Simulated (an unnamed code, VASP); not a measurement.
# Zr in VASP and in the unnamed code

File INCAR:

```
  PREC = Accurate
  ENCUT = 520
  EDIFF = 1E-6
  ISMEAR = 1
  SIGMA = 0.1
  LREAL = F
  LASPH = T
  NELM = 80
  ALGO = Normal
  ISIF = 2
  LWAVE = F
  LCHARG = F
  NBANDS = 19
```

KPOINTS

```
regular mesh
0
Gamma
  12 12 6
```

POSCAR

```
Zr
1.0
    3.1439658570      0.0000000000      0.0000000000
   -1.5719829285      2.7227543008      0.0000000000
    0.0000000000      0.0000000000      5.0894642375
Zr
2
Direct
    0.3333333333      0.6666666667      0.2500000000
    0.6666666667      0.3333333333      0.7500000000
```

Input for the unnamed code:

```yaml
crystal:
  lattice:
    - [3.143965857, 0.0, 0.0]
    - [-1.5719829285, 2.7227543008, 0.0]
    - [0.0, 0.0, 5.0894642375]
  atoms:
    - { symbol: Zr, position: [0.3333333333, 0.6666666667, 0.25] }
    - { symbol: Zr, position: [0.6666666667, 0.3333333333, 0.75] }
hamiltonian:
  xc: lda
  pseudopotentials:
    kind: paw
    paw:
      Zr: "pseudopotentials/Zr.paw"
basis:
  ecutwfc: 420
  fft_grid_basis: typed
kpoints:
  mp_grid: { grid: [12, 12, 6], shift: [0, 0, 0] }
magnetization:
  spin_polarized: false
scf:
  occupations: { method: methfessel_paxton, width: 0.1 }
  lower_state_search: "off"
output:
  stress: true
```

Alike in both runs: task single point; functional LDA; k mesh 12 × 12 × 6; occupations methfessel-paxton of order 1, width 0.1 eV; no spin polarisation.

|  | VASP | unnamed code |
| --- | --- | --- |
| version | VASP 6.6.1 | unnamed code |
| potentials or method | VASP PAW LDA potentials, release 64 (Zr_sv), cutoff 520 eV | plane waves (420 eV) with PAW, scalar-relativistic |
| valence electrons in the cell | 24 | 24 |

|  | VASP | unnamed code | unnamed code less VASP |
| --- | --- | --- | --- |
| pressure (GPa) | 0.1 | 0.0 | -0.09 |
| traceless stress, the component that is largest in VASP (GPa) | -0.52 | -0.55 | -0.034 |

LDA's correlation is that of Perdew and Zunger in VASP and of Perdew and Wang (1992) in the unnamed code.

How long it took:

|  | VASP | unnamed code |
| --- | --- | --- |
| wall time | not given | 1.2 s |
| run on | 1 core | 2 threads |
| processor | AMD EPYC 9R45 (Zen 5) | Arm Neoverse V2 |
| launch command | `mpirun -np 1 vasp_std > vasp.out` | `dft run input.yaml --threads 2 --pin off --max-ram 5120MiB --backend cpu --events-out ev --progress --plain --runs-dir out` |

Each run was timed once on a host shared with other jobs, which can slow it. A run may also have computed things that aren't shown. The unnamed code was a development build. These times show the scale of the cost.
